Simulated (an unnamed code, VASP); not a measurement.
PbO2: VASP beside the unnamed code

```xyz
3
Lattice="3.3690 0.0000 0.0000 -1.6845 2.9176 0.0000 0.0000 0.0000 28.7888" Properties=species:S:1:pos:R:3 pbc="T T T"
Pb    0.0000    0.0000    9.0000
O     0.0000    1.9451   10.0401
O     1.6845    0.9725    7.9599
```

Alike in both runs: task single point; functional r2SCAN; k mesh 12 × 12 × 1; no spin polarisation.

|  | VASP | unnamed code |
| --- | --- | --- |
| version | VASP 6.6.1 | unnamed code |
| potentials or method | VASP PAW PBE potentials, release 64 (Pb_d, O) | plane waves, PAW |
| plane-wave cutoff (eV) | 520 | 500 |
| occupations | gaussian, width 0.01 eV | fixed |
| valence electrons in the cell | 26 | 26 |

The unnamed code gave:

* gap on the k mesh at the Fermi level (eV): 1.73
* rms of the force components (eV/Å): 0.000

Task: What did VASP give for the same quantities?

Result: gap on the k mesh at the Fermi level (eV): 1.70; rms of the force components (eV/Å): 0.039.

VASP's potentials were made for PBE, not for r2SCAN. Atom by atom the forces differ by 0.039 eV/Å (rms over components).

Spin-orbit coupling is off throughout.

Cost of the runs:

|  | VASP | unnamed code |
| --- | --- | --- |
| wall time | not given | 10 s |
| run on | 1 core | 2 threads |
| processor | AMD EPYC 9R45 (Zen 5) | Intel Xeon Platinum 8124M (Skylake/Cascade Lake) |
| launch command | `mpirun -np 1 vasp_std > vasp.out` | `dft run input.yaml --threads 2 --pin off --max-ram 2764MiB --backend cpu --events-out ev --progress --plain --runs-dir out` |

Each run was timed once on a shared host, so it is rough. A run may also have computed things that aren't shown. The unnamed code was a development build. These times show the scale of the cost.
